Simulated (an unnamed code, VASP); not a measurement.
Ge in VASP and in the unnamed code

INCAR

```
SYSTEM = Ge
PREC = Accurate ; ENCUT = 520
EDIFF = 1E-6 ; ISMEAR = 0
SIGMA = 0.15 ; LREAL = .False.
LASPH = .True. ; NELM = 100
ALGO = Normal ; ISIF = 2
LWAVE = .False. ; LCHARG = .True.
GGA = PE ; LVHAR = .True.
NBANDS = 66 ; KPAR = 4
```

The input KPOINTS:

```
Automatic mesh
0
Gamma
  10 6 6
  0 0 0
```

The input POSCAR:

```
Ge
1.0
   -4.0584862901      0.0000000000      0.0000000000
    0.0000000000      0.0000000000     -6.6930647500
    0.0000000000     -7.0295044562      0.0000000000
Ge
8
Direct
    0.0776151445      0.9372088633      0.3669345639
    0.5776151445      0.9372088633      0.8669345639
    0.4223848555      0.4372088633      0.1330654361
   -0.0776151445      0.4372088633      0.6330654361
   -0.0776151445      0.5627911367      0.2997321027
    0.4223848555      0.5627911367      0.7997321027
    0.5776151445      0.0627911367      0.2002678973
    0.0776151445      0.0627911367      0.7002678973
```

Input for the unnamed code:

```yaml
crystal:
  lattice:
    - [-4.0584862908, 0.0, 0.0]
    - [0.0, 0.0, -6.6930647484]
    - [0.0, -7.0295044574, 0.0]
  atoms:
    - { symbol: Ge, position: [0.0776151445, 0.9372088633, 0.3669345639] }
    - { symbol: Ge, position: [0.5776151445, 0.9372088633, 0.8669345639] }
    - { symbol: Ge, position: [0.4223848555, 0.4372088633, 0.1330654361] }
    - { symbol: Ge, position: [-0.0776151445, 0.4372088633, 0.6330654361] }
    - { symbol: Ge, position: [-0.0776151445, 0.5627911367, 0.2997321027] }
    - { symbol: Ge, position: [0.4223848555, 0.5627911367, 0.7997321027] }
    - { symbol: Ge, position: [0.5776151445, 0.0627911367, 0.2002678973] }
    - { symbol: Ge, position: [0.0776151445, 0.0627911367, 0.7002678973] }
basis:
  ecutwfc: 420
kpoints:
  mp_grid: { grid: [10, 6, 6] }
hamiltonian:
  xc: pbe
  pseudopotentials: { kind: paw, paw: { folder: soft_1 } }
scf:
  occupations: { method: gaussian, width: 0.15 }
output:
  forces: true
  stress: true
  eigenvalues: true
```

Change from the starting cell: mode 4 frozen in at -0.315 Å and mode 5 at -0.236 Å (largest displacements).

Alike in both runs: task single point; functional PBE; k mesh 10 × 6 × 6; occupations gaussian, width 0.15 eV; no spin polarisation.

```csv
,VASP,unnamed code
version,VASP 6.6.1,unnamed code
potentials or method,"VASP PAW PBE potentials, release 64 (Ge_d)","scalar-relativistic, plane waves, PAW"
plane-wave cutoff (eV),520,420
valence electrons in the cell,112,112
```

```tsv
	VASP	unnamed code	unnamed code less VASP
gap on the k mesh at the Fermi level (eV)	none	none	-
pressure (GPa)	-0.9	-0.8	+0.12
traceless stress, the component that is largest in VASP (GPa)	-1.67	-1.69	-0.018
rms of the force components (eV/Å)	0.326	0.325	-0.0008
```

Atom by atom the forces differ by 0.001 eV/Å (rms over components). A gap of «none» marks a metal or a gap that the smearing closes. The functional is the same, so the differences come from potentials, cutoffs and numerics.

Cost of the runs:

|  | VASP | unnamed code |
| --- | --- | --- |
| wall time | not given | 55 s |
| run on | 4 cores (one MPI rank each) | 4 threads |
| processor | Intel Xeon Platinum 8488C (Sapphire Rapids) | Arm Neoverse V1 |
| launch command | `mpirun -np 4 vasp_std > vasp.out` | `dft run input.yaml --threads 4 --pin off --max-ram 8192MiB --backend cpu --events-out ev --progress --plain --runs-dir out` |

Each time is that of a single run on a shared host, so it is rough. A run may also have computed things that aren't shown. The unnamed code was a development build. These times show the scale of the cost.
